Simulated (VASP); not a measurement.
# HfS2: single point with PBE+D3(BJ)

The system is HfS2, a slab with vacuum.

```
S Hf
1.0
     3.63315    0.00000    0.00000
    -1.81658    3.14640    0.00000
     0.00000    0.00000   23.98000
S Hf
2 1
Direct
  0.33333 0.66667 0.30815
  0.66667 0.33333 0.42879
  0.00000 0.00000 0.36856
```

| Property | Result |
| --- | --- |
| Program | VASP 6.6.1 |
| Task | single point |
| Functional | PBE |
| Dispersion | D3(BJ) |
| Potentials or basis | VASP PAW PBE potentials, release 64 (S, Hf_pv) |
| Cutoff | 400 eV |
| k mesh | 12 × 12 × 1 |
| Occupations | gaussian, width 0.04 eV |
| Spin | no spin polarisation |
| Dipole correction | yes |
| Further INCAR settings | ALGO = Normal; EDIFF = 1e-06; NBANDS = 18; NELMDL = -8 |

The largest force is 0.056 eV/Å and the band gap on the k mesh is 1.28 eV (least direct gap 2.08 eV). The dispersion energy per atom is -0.227 eV.

Forces on the atoms (eV/Å):
```
S    0.000  0.000  0.056
S    0.000  0.000 -0.018
Hf   0.000  0.000 -0.038
```

Levels at points of the mesh, in eV from the valence-band top:
| k point | band 8 | band 9 | band 10 | band 11 | band 12 | band 13 | band 14 | band 15 |
| --- | --- | --- | --- | --- | --- | --- | --- | --- |
| (0.00, 0.00, 0.00) | -2.60 | -0.88 | 0.00 | 0.00 | 2.08 | 2.08 | 2.82 | 5.35 |
| (0.50, 0.00, 0.00) | -2.39 | -2.27 | -1.28 | -1.04 | 1.28 | 4.14 | 4.21 | 6.28 |

Run time: 110 s on 1 thread of Intel(R) Xeon(R) Processor (Emerald Rapids), with other jobs on the host, peak memory 0.3 GiB.

Caveat: spin-orbit coupling is left out, which moves the levels of the heavy elements.
